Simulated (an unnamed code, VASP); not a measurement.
## Two plane-wave programs on Fe

INCAR

```
SYSTEM = Fe
ALGO = Normal
EDIFF = 1E-6
ENCUT = 600
GGA = PE
GGA_COMPAT = .FALSE.
ISIF = 2
ISMEAR = -1
ISPIN = 2
LASPH = .TRUE.
LCHARG = .FALSE.
LMAXMIX = 4
LORBIT = 11
LREAL = .FALSE.
LWAVE = .FALSE.
MAGMOM = 2.14 -2.14
NBANDS = 19
NELM = 200
PREC = Accurate
SIGMA = 0.05
```

The input KPOINTS:

```
k-points
0
G
  13 13 13
  0 0 0
```

POSCAR

```
Fe
1.0
    0.0000000000      2.3726450169      2.3726450169
    2.3726450169      0.0000000000      2.3726450169
    2.3726450169      2.3726450169      0.0000000000
Fe
2
Direct
    0.0000000000      0.0000000000      0.0000000000
    0.5000000000      0.5000000000      0.5000000000
```

Input for the unnamed code:

```yaml
crystal:
  lattice:
    - [0.0, 2.3726450169, 2.3726450169]
    - [2.3726450169, 0.0, 2.3726450169]
    - [2.3726450169, 2.3726450169, 0.0]
  atoms:
    - { symbol: Fe, position: [0.0, 0.0, 0.0], spin: 2.14 }
    - { symbol: Fe, position: [0.5, 0.5, 0.5], spin: -2.14 }
hamiltonian:
  xc: pbe
  pseudopotentials:
    kind: paw
    paw:
      Fe: "pseudopotentials/Fe.paw"
basis:
  ecutwfc: 420
  fft_grid_basis: typed
kpoints:
  mp_grid: { grid: [13, 13, 13], shift: [0, 0, 0] }
magnetization:
  spin_polarized: true
scf:
  occupations: { method: fermi_dirac, width: 0.05 }
  lower_state_search: "off"
output:
  stress: true
```

Alike in both runs: task single point; functional PBE; k mesh 13 × 13 × 13; occupations fermi-dirac, width 0.05 eV; collinear spin.

|  | VASP | unnamed code |
| --- | --- | --- |
| version | VASP 6.6.1 | unnamed code |
| potentials or method | VASP PAW PBE potentials, release 64 (Fe) | plane waves (420 eV) with PAW, scalar-relativistic |
| plane-wave cutoff (eV) | 600 | 420 |
| valence electrons in the cell | 16 | 32 |

```tsv
	VASP	unnamed code	unnamed code less VASP
pressure (GPa)	-0.6	0.1	+0.78
net moment per atom (μB)	0.00	0.00	0.000
size of the moment on the site where the two differ most (μB)	2.22	2.14	-0.075
```

Site moments also hang on the region over which each program counts them. VASP's potentials hold 16 valence electrons a cell and the unnamed code's 32, so a difference there can come from the potentials and not from the codes.

Cost of the runs:

- unnamed code: 6.1 s of wall time on 1 thread of an Intel Xeon Platinum 8259CL (Skylake/Cascade Lake), started by `dft run input.yaml --threads 1 --pin off --max-ram 3584MiB --backend cpu --events-out ev --progress --plain --runs-dir out`.

Each time is that of a single run on a host shared with other jobs, which can slow it. A time includes anything else that the run computed. The unnamed code was a development build. These times show the scale of the cost.
